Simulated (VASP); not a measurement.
Runs of VASP 6.6.1 on Ti. The structure is that of space group Im-3m (No. 229), or close to it. The cells are those of the table. 

```tsv
cell	gap on the mesh (eV)	pressure (GPa)
a = 2.867 Å, angles 108.1, 108.1, 112.1°, 1 atom	none	(a)
a = 2.913 Å, angles 109.5°, 1 atom	none	-12.6
a = 2.771 Å, angles 109.5°, 1 atom	none	0.8
a = 2.938 Å, angles 108.2, 108.2, 112.1°, 1 atom	none	-14.0
a = 2.937 Å, angles 110.1, 110.1, 108.2°, 1 atom	none	-14.0
```

Alike in all rows: task single point; level PBEsol; potentials or basis VASP PAW PBE potentials, release 64 (Ti_sv); no spin polarisation; k mesh 20 × 20 × 20; cutoff (eV) 500; smearing gaussian 0.15 eV.

Q: Fill in the values left out.

A: (a) -8.9.

Caveats: the PAW data sets were made with another functional, which shifts forces and pressure a little; the cell stands under tension (at least some runs).

A gap of «none» marks levels without a gap at the run's occupations.

Cost: 5 timed runs behind this (PBEsol single point) took 31 to 85 s of wall time each (median 46 s), on one MPI rank of Intel Xeon 8481C. Launch command: `mpirun -np 1 vasp_std > vasp.out`. The hosts were shared with other jobs.
